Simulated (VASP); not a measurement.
# AlO2 (P1) in VASP: single point with PBE

Aim: the single point of AlO2 with PBE.

Everything below comes from runs of VASP 6.6.1. Logs are shortened: lines on timing, memory, paths and dates and some standing lists are left out, and cuts for length are marked.

### Step 1. The cell of the first run

The typed cell holds 6 atoms: a = 5.604 Å, b = 5.604 Å, c = 3.647 Å, α = 90.00°, β = 90.00°, γ = 149.20°.

### Step 2. Single point, PBE (atoms moved at random)

Contents of INCAR:

```
SYSTEM = AlO2
PREC = Accurate
ENCUT = 520
EDIFF = 1E-6
ISMEAR = -1
SIGMA = 0.05
LREAL = .FALSE.
LASPH = .TRUE.
NELM = 80
ALGO = Normal
ISIF = 2
LWAVE = .FALSE.
LCHARG = .TRUE.
GGA = PE
LELF = .TRUE.
LVHAR = .TRUE.
NBANDS = 24
```

Contents of KPOINTS:

```
Automatic mesh
0
G
  9 9 7
  0 0 0
```

Contents of POSCAR:

```
AlO2
1.0
    1.4881620000     -5.4028330000      0.0000000000
    1.4881620000      5.4028330000      0.0000000000
    0.0000000000      0.0000000000      3.6466120000
Al O
2 4
Direct
    0.6509000000      0.3189700000      0.7669660000
    0.3378470000      0.6825270000      0.2514120000
    0.0771600000      0.9517560000      0.7294180000
    0.9591640000      0.0813070000      0.2431010000
    0.2982300000      0.7236910000      0.7490020000
    0.7094390000      0.2958690000      0.2516470000
```

Potentials or basis: VASP PAW PBE potentials, release 64 (Al, O).

Run with:

```bash
$ cat potpaw_PBE.64/Al/POTCAR potpaw_PBE.64/O/POTCAR > POTCAR
$ mpirun -np 1 vasp_std > vasp.out
```

OUTCAR:

```text
SYSTEM = AlO2
   PREC = Accurate
   ENCUT = 520
   EDIFF = 1E-6
   ISMEAR = -1
   LREAL = .FALSE.
   LASPH = .TRUE.
   NELM = 80
   ISIF = 2
   GGA = PE

 ion  position               nearest neighbor table
   1  0.651  0.319  0.767-   3 1.80   6 1.82   5 1.93   6 1.93   3 1.94   5 2.04   2 2.86   2 2.93
                             2 2.94   2 3.01
   2  0.338  0.683  0.251-   5 1.87   5 1.88   4 1.89   4 1.94   6 1.96   6 2.00   1 2.86   1 2.93
                             1 2.94   1 3.01
   3  0.077  0.952  0.729-   1 1.80   1 1.94
   4  0.959  0.081  0.243-   2 1.89   2 1.94
   5  0.298  0.724  0.749-   2 1.87   2 1.88   1 1.93   1 2.04
   6  0.709  0.296  0.252-   1 1.82   1 1.93   2 1.96   2 2.00

  LATTYP: Found a base centered orthorhombic cell.
 ALAT       =     2.9763240000
 B/A-ratio  =     3.6305408954
 C/A-ratio  =     1.2252066643

  Lattice vectors:

 A1 = (   1.4881620000,  -5.4028330000,   0.0000000000)
 A2 = (   1.4881620000,   5.4028330000,   0.0000000000)
 A3 = (   0.0000000000,   0.0000000000,   3.6466120000)

Analysis of symmetry for initial positions (statically):
=====================================================================
 Subroutine PRICEL returns:
 Original cell was already a primitive cell.

 Routine SETGRP: Setting up the symmetry group for a
 base centered orthorhombic supercell.

 Subroutine GETGRP returns: Found  1 space group operations
 (whereof  1 operations were pure point group operations)
 out of a pool of  8 trial point group operations.

The static configuration has the point symmetry C_1 .

Analysis of symmetry for dynamics (positions and initial velocities):
=====================================================================
 Subroutine PRICEL returns:
 Original cell was already a primitive cell.

 Routine SETGRP: Setting up the symmetry group for a
 base centered orthorhombic supercell.

 Subroutine GETGRP returns: Found  1 space group operations
 (whereof  1 operations were pure point group operations)
 out of a pool of  8 trial point group operations.

The dynamic configuration has the point symmetry C_1 .

 Subroutine INISYM returns: Found  1 space group operations
 (whereof  1 operations are pure point group operations),
 and found     1 'primitive' translations

----------------------------------------------------------------------------------------

                                     Primitive cell

  volume of cell :      58.6396

  direct lattice vectors                    reciprocal lattice vectors
     1.488162000 -5.402833000  0.000000000     0.335984926 -0.092544041  0.000000000
     1.488162000  5.402833000  0.000000000     0.335984926  0.092544041  0.000000000
     0.000000000  0.000000000  3.646612000     0.000000000  0.000000000  0.274227146

  length of vectors
     5.604036988  5.604036988  3.646612000     0.348497160  0.348497160  0.274227146

  position of ions in fractional coordinates (direct lattice)
     0.650900000  0.318970000  0.766966000
     0.337847000  0.682527000  0.251412000
     0.077160000  0.951756000  0.729418000
     0.959164000  0.081307000  0.243101000
     0.298230000  0.723691000  0.749002000
     0.709439000  0.295869000  0.251647000

  ion indices of the primitive-cell ions
   primitive index   ion index
                 1           1
                 2           2
                 3           3
                 4           4
                 5           5
                 6           6

----------------------------------------------------------------------------------------

 KPOINTS: Automatic mesh

Automatic generation of k-mesh.
 Grid dimensions read from file:
 generate k-points for:    9    9    7

 Generating k-lattice:

  Cartesian coordinates                     Fractional coordinates (reciprocal lattice)
     0.037331658 -0.010282671  0.000000000     0.111111111  0.000000000  0.000000000
     0.037331658  0.010282671  0.000000000     0.000000000  0.111111111  0.000000000
     0.000000000  0.000000000  0.039175307     0.000000000  0.000000000  0.142857143

  Length of vectors
     0.038721907  0.038721907  0.039175307

  Shift w.r.t. Gamma in fractional coordinates (k-lattice)
     0.000000000  0.000000000  0.000000000

 Subroutine IBZKPT returns following result:
 ===========================================

 Found    284 irreducible k-points:

 Following reciprocal coordinates:
            Coordinates               Weight
  0.000000  0.000000  0.000000      1.000000
  0.111111  0.000000  0.000000      2.000000
  0.000000  0.111111  0.000000      2.000000
  0.222222  0.000000  0.000000      2.000000
  0.000000  0.222222  0.000000      2.000000
  0.333333  0.000000  0.000000      2.000000
[... 16 lines left out ...]
 -0.111111  0.111111  0.000000      2.000000
  0.222222  0.222222  0.000000      2.000000
 [... further k-points ...]
   k-points           NKPTS =    284   k-points in BZ     NKDIM =    284   number of bands    NBANDS=     24
   number of dos      NEDOS =    301   number of ions     NIONS =      6
   total plane-waves  NPLWV =  49392
   dimension x,y,z NGX =    42 NGY =   42 NGZ =   28
   dimension x,y,z NGXF=    84 NGYF=   84 NGZF=   56
   ions per type =               2   4
   NGX,Y,Z   is equivalent  to a cutoff of  12.46, 12.46, 12.76 a.u.
   NGXF,Y,Z  is equivalent  to a cutoff of  24.92, 24.92, 25.53 a.u.
 SYSTEM =  AlO2
   PREC   = accura    normal or accurate (medium, high low for compatibility)
   ISTART =      0    job   : 0-new  1-cont  2-samecut
   ICHARG =      2    charge: 1-file 2-atom 10-const
   ISPIN  =      1    spin polarized calculation?
   LNONCOLLINEAR =      F non collinear calculations
   LSORBIT =      F    spin-orbit coupling
   LASPH  =      T    aspherical Exc in radial PAW
   ENCUT  =  520.0 eV  38.22 Ry    6.18 a.u.  10.42 10.42  6.78*2*pi/ulx,y,z
   NELM   =     80;   NELMIN=  2; NELMDL= -5     # of ELM steps
   EDIFF  = 0.1E-05   stopping-criterion for ELM
   LREAL  =      F    real-space projection
[... 7 lines left out ...]
   TEBEG  =    0.0;   TEEND  =   0.0 temperature during run
   PSTRESS=    0.0 pullay stress
   NELECT =      30.0000    total number of electrons
   NUPDOWN=      -1.0000    fix difference up-down
   EMIN   =  10.00;   EMAX   =-10.00  energy-range for DOS
   EFERMI =   0.00;   METHOD = LEGACY
   ISMEAR =    -1;   SIGMA  =   0.05  broadening in eV -4-tet -1-fermi 0-gaus
   EFERMI_NEDOS =   21; number of points for ismear=-14 and -15
   IALGO  =     38    algorithm
   IMIX   =      4    mixing-type and parameters
     AMIX     =   0.40;   BMIX     =  1.00
     AMIX_MAG =   1.60;   BMIX_MAG =  1.00
  volume/ion in A,a.u.               =       9.77        65.95
  Fermi-wavevector in a.u.,A,eV,Ry     =   1.309337  2.474288 23.325334  1.714364
  Thomas-Fermi vector in A             =   2.439943
   LORBIT       =      0    0 simple, 1 ext, 2 COOP (PROOUT), +10 PAW based schemes
   GGA     = PE    functional components
   LHFCALC =     F    Hartree Fock is set to
   AEXX    =    0.0000 exact exchange contribution
   IVDW    =     0    specifies the selected vdW correction
   LEPSILON=     F    determine dielectric tensor
   LRPA    =     F    only Hartree local field effects (RPA)
 non-spin polarized calculation
  energy-cutoff  :      520.00
  volume of cell :       58.64
 maximum number of plane-waves:      1600
 NGX is ok and might be reduce to    42
   NGX = 21   NGY = 21   NGZ = 13

 number of electron      30.0000000 magnetization

 Free energy of the ion-electron system (eV)
  ---------------------------------------------------
  ext. energy  EPLUGINS =         0.00000000
  ---------------------------------------------------
  free energy    TOTEN  =       -39.44201751 eV

  energy without entropy =      -39.40130393  energy(sigma->0) =      -39.42166072

 E-fermi :   4.0630     XC(G=0): -10.7684

 val. band max:        4.0621522444   @ k =   0.3333   0.0000   0.4286
 cond. band min:       4.0638355833   @ k =  -0.2222   0.2222   0.0000
 fundamental gap:      0.0016833389
 Fermi energy:         4.0630454361

 k-point     1 :       0.0000    0.0000    0.0000
  band No.  band energies     occupation
      1     -15.5348      2.00000
      2     -13.3215      2.00000
      3     -12.6031      2.00000
      4     -12.4572      2.00000
      5      -2.1103      2.00000
      6      -0.5898      2.00000
[... 16 lines left out ...]
     23      18.6937      0.00000
     24      19.3132      0.00000

 k-point     2 :       0.1111    0.0000    0.0000
  band No.  band energies     occupation
      1     -15.4259      2.00000
      2     -13.3140      2.00000
      3     -12.5585      2.00000
      4     -12.4812      2.00000
      5      -1.9855      2.00000
      6      -0.6247      2.00000
[... 16 lines left out ...]
     23      18.1095      0.00000
     24      18.5077      0.00000

 k-point     3 :       0.0000    0.1111    0.0000
  band No.  band energies     occupation
      1     -15.4260      2.00000
      2     -13.3137      2.00000
      3     -12.5570      2.00000
      4     -12.4829      2.00000
      5      -1.9855      2.00000
      6      -0.6259      2.00000
[... 16 lines left out ...]
     23      18.1552      0.00000
     24      18.4936      0.00000

 k-point     4 :       0.2222    0.0000    0.0000
  band No.  band energies     occupation
      1     -15.1130      2.00000
      2     -13.2869      2.00000
      3     -12.6738      2.00000
      4     -12.3565      2.00000
      5      -1.6209      2.00000
      6      -0.7822      2.00000
[... 16 lines left out ...]
     23      17.5576      0.00000
     24      17.9630      0.00000

 k-point     5 :       0.0000    0.2222    0.0000
  band No.  band energies     occupation
      1     -15.1137      2.00000
      2     -13.2838      2.00000
      3     -12.6765      2.00000
      4     -12.3560      2.00000
      5      -1.6208      2.00000
      6      -0.7839      2.00000
[... 451 lines left out ...]
 k-point    22 :       0.1111   -0.2222    0.0000
  band No.  band energies     occupation
      1     -15.3940      2.00000
      2     -13.4604      2.00000
      3     -12.5310      2.00000
      4     -12.3907      2.00000
      5      -1.9668      2.00000
      6      -0.6871      2.00000
[... 16 lines left out ...]
     23      18.2998      0.00000
     24      18.6150      0.00000

 k-point    23 :      -0.1111    0.1111    0.0000
  band No.  band energies     occupation
      1     -15.5180      2.00000
      2     -13.4123      2.00000
      3     -12.5415      2.00000
      4     -12.4427      2.00000
      5      -2.1004      2.00000
      6      -0.6355      2.00000
[... 16 lines left out ...]
     23      18.7624      0.00000
     24      19.2455      0.00000

 k-point    24 :       0.2222    0.2222    0.0000
  band No.  band energies     occupation
      1     -14.1496      2.00000
      2     -13.4178      2.00000
      3     -13.1019      2.00000
      4     -12.0998      2.00000
      5      -1.3140      2.00000
      6      -0.9757      2.00000
[... 16 lines left out ...]
     23      17.5169      0.00000
     24      18.0089      0.00000

 [... further k-points ...]
[... 5 lines left out ...]
  --------------------------------------------------------------------------------------
  -------------------------------------------------------------------------------------
  Total        0.1282748      0.4021482      0.8532951     -0.2692924     -0.0287215      0.1624186
  in kB        3.5047792     10.9876647     23.3140929     -7.3577209     -0.7847421      4.4376708
  external PRESSURE =      12.6021789 kB  Pullay stress =       0.0000000 kB

 VOLUME and BASIS-vectors are now :
 -----------------------------------------------------------------------------
  energy-cutoff  :      520.00
  volume of cell :       58.64
      direct lattice vectors                 reciprocal lattice vectors
     1.488162000 -5.402833000  0.000000000     0.335984926 -0.092544041  0.000000000
     1.488162000  5.402833000  0.000000000     0.335984926  0.092544041  0.000000000
     0.000000000  0.000000000  3.646612000     0.000000000  0.000000000  0.274227146

 POSITION                                       TOTAL-FORCE (eV/Angst)
 -----------------------------------------------------------------------------------
      1.44332     -1.79336      2.79683         1.349778      0.059662     -1.060603
      1.51848      1.86225      0.91680         0.103714     -0.537596      0.020851
      1.53119      4.72530      2.65990        -1.020226      1.281695      0.156587
      1.54839     -4.74291      0.88650        -0.251151     -0.307142      0.197690
      1.52078      2.29869      2.73132        -0.283551     -0.823805      0.323678
      1.49606     -2.23445      0.91766         0.101437      0.327186      0.361796
 -----------------------------------------------------------------------------------
    total drift:                                0.000207     -0.000541     -0.000087

  FREE ENERGIE OF THE ION-ELECTRON SYSTEM (eV)
  ---------------------------------------------------
  free  energy   TOTEN  =       -39.4420175118 eV

  energy  without entropy=      -39.4013039334  energy(sigma->0) =      -39.42166072
```

Wall time 3.8 min (1 thread of Intel Xeon Platinum 8559C (Emerald Rapids), shared host); peak memory 0.42 GiB.

Results:

```
Free energy            : -39.4420 eV
Pressure               : 1.3 GPa
Largest force          : 1.718 eV/Å
Band gap on the k mesh : zero (band 15 reaches 4.29 eV, above the bottom of band 16 at 3.86 eV)
```

Forces on the atoms (eV/Å):
```
Al   1.350  0.060 -1.061
Al   0.104 -0.538  0.021
O   -1.020  1.282  0.157
O   -0.251 -0.307  0.198
O   -0.284 -0.824  0.324
O    0.101  0.327  0.362
```

Stress tensor (GPa, compression positive):
```
 0.35 -0.74  0.44
-0.74  1.10 -0.08
 0.44 -0.08  2.33
```

Caveat: the cell differs from its parent crystal (atoms moved at random); forces of over 1 eV/Å act on the atoms, so gaps and moduli don't describe the material at rest.
